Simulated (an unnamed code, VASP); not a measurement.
# One calculation of HfNb2Si2O2, two programs

```xyz
7
Lattice="-2.0494 2.0494 5.9930 2.0494 -2.0494 5.9930 2.0494 2.0494 -5.9930" Properties=species:S:1:pos:R:3 pbc="T T T"
Hf    0.0000    0.0000    0.0000
Nb    0.0000    2.0494    2.9965
Nb    2.0494    0.0000    2.9965
Si    0.0000    0.0000    7.1395
Si    0.0000    0.0000    4.8465
O     0.0000    0.0000    9.8573
O     0.0000    0.0000    2.1286
```

Alike in both runs: functional PBE; k mesh 6 × 6 × 6; occupations gaussian, width 0.1 eV; no spin polarisation.

The unnamed code relaxed the structure, and its values are those at the end. VASP's run is a single point on that final structure, the one shown.

```csv
,VASP,unnamed code
version,VASP 6.6.1,unnamed code
potentials or method,"VASP PAW PBE potentials, release 64 (Hf_pv, Nb_sv, Si, O)","scalar-relativistic, plane waves, PAW"
plane-wave cutoff (eV),520,420
valence electrons in the cell,56,72
```

```tsv
	VASP	unnamed code	unnamed code less VASP
gap on the k mesh at the Fermi level (eV)	none	none	-
pressure (GPa)	-0.6	0.0	+0.63
rms of the force components (eV/Å)	0.038	0.002	-0.0354
```

A gap of «none» marks a metal or a gap that the smearing closes. VASP's potentials hold 56 valence electrons a cell and the unnamed code's 72, so a difference there can come from the potentials and not from the codes.

The k mesh is coarse, so the values compare programs but aren't converged. Spin-orbit coupling is off throughout.

Run times:

|  | unnamed code | VASP |
| --- | --- | --- |
| wall time | 103 s | not given |
| run on | 1 thread | 1 core |
| processor | Intel Xeon at 2.5 GHz (Skylake/Cascade Lake) | Intel Xeon Platinum 8488C (Sapphire Rapids) |
| launch command | `dft run input.yaml --threads 1 --pin off --max-ram 2560MiB --backend cpu --events-out ev --progress --plain --runs-dir out` | `mpirun -np 1 vasp_std > vasp.out` |

Each time is that of a single run on a shared host, so it is rough. The unnamed code's time covers its whole relaxation, of 6 steps. The unnamed code was a development build. These times show the scale of the cost.
